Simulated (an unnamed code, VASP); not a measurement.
Sb in VASP and in the unnamed code

File INCAR:

```
SYSTEM = Sb
  PREC = Accurate
  ENCUT = 600
  EDIFF = 1E-6
  ISMEAR = 0
  SIGMA = 0.1
  LREAL = .FALSE.
  LASPH = .TRUE.
  NELM = 100
  ALGO = Normal
  ISIF = 3
  LWAVE = .FALSE.
  LCHARG = .FALSE.
  GGA = PE
  IBRION = 2
  NSW = 90
  EDIFFG = -0.04
```

The input KPOINTS:

```
Automatic mesh
0
G
  6 6 4
  0 0 0
```

POSCAR

```
Sb
1.0
    4.1644307200      0.0000000000      0.0000000000
   -2.0822153600      3.6065028000      0.0000000000
    0.0000000000      0.0000000000      6.9388679700
Sb
4
Direct
    0.0000000000      0.0000000000      0.8025568000
    0.0000000000      0.0000000000      0.1974432000
    0.3333333300      0.6666666700      0.6146058900
    0.6666666700      0.3333333300      0.3853941100
```

Input for the unnamed code:

```yaml
crystal:
  lattice:
    - [4.16443072, 0.0, 0.0]
    - [-2.08221536, 3.6065028, 0.0]
    - [0.0, 0.0, 6.93886797]
  atoms:
    - { symbol: Sb, position: [0.0, 0.0, 0.8025568] }
    - { symbol: Sb, position: [0.0, 0.0, 0.1974432] }
    - { symbol: Sb, position: [0.33333333, 0.66666667, 0.61460589] }
    - { symbol: Sb, position: [0.66666667, 0.33333333, 0.38539411] }
basis:
  ecutwfc: 420
kpoints:
  mp_grid: { grid: [6, 6, 4] }
hamiltonian:
  xc: pbe
scf:
  occupations: { method: gaussian, width: 0.1 }
  lower_state_search: "off"
output:
  forces: true
  stress: true
  eigenvalues: true
relax:
  adjacent_minimum: "off"
  f_tol: 0.04
  max_steps: 70
  cell: { stress_tol: 0.4 }
```

Alike in both runs: task relaxation of cell and atoms; functional PBE; k mesh 6 × 6 × 4; occupations gaussian, width 0.1 eV; no spin polarisation.

|  | VASP | unnamed code |
| --- | --- | --- |
| version | VASP 6.6.1 | unnamed code |
| potentials or method | VASP PAW PBE potentials, release 64 (Sb), cutoff 600 eV | scalar-relativistic, plane waves, PAW |
| valence electrons in the cell | 20 | 60 |

|  | VASP | unnamed code | unnamed code less VASP |
| --- | --- | --- | --- |
| gap on the k mesh at the Fermi level, each at its own relaxed structure (eV) | 0.20 | 0.21 | +0.010 |
| relaxed volume (Å³/atom) | 37.44 | 37.53 | +0.093 |
| relaxed cell length with the largest relative difference (Å) | 9.410 | 9.436 | +0.0264 |

VASP's potentials hold 20 valence electrons a cell and the unnamed code's 60, so a difference there can come from the potentials and not from the codes.

Neither program's run includes spin-orbit coupling. Noted on VASP's run: the volume moved by over 15 %.

How long it took:

|  | VASP | unnamed code |
| --- | --- | --- |
| wall time | not given | 108 s |
| run on | 1 core | 1 thread |
| processor | Intel Xeon Platinum 8175M (Skylake/Cascade Lake) | Arm Neoverse V1 |
| launch command | `mpirun -np 1 vasp_std > vasp.out` | `dft run input.yaml --threads 1 --pin off --max-ram 2560MiB --backend cpu --events-out ev --progress --plain --runs-dir out` |

Each run was timed once on a shared host, so it is rough. The unnamed code's time covers its whole relaxation, of 16 steps. The unnamed code was a development build.
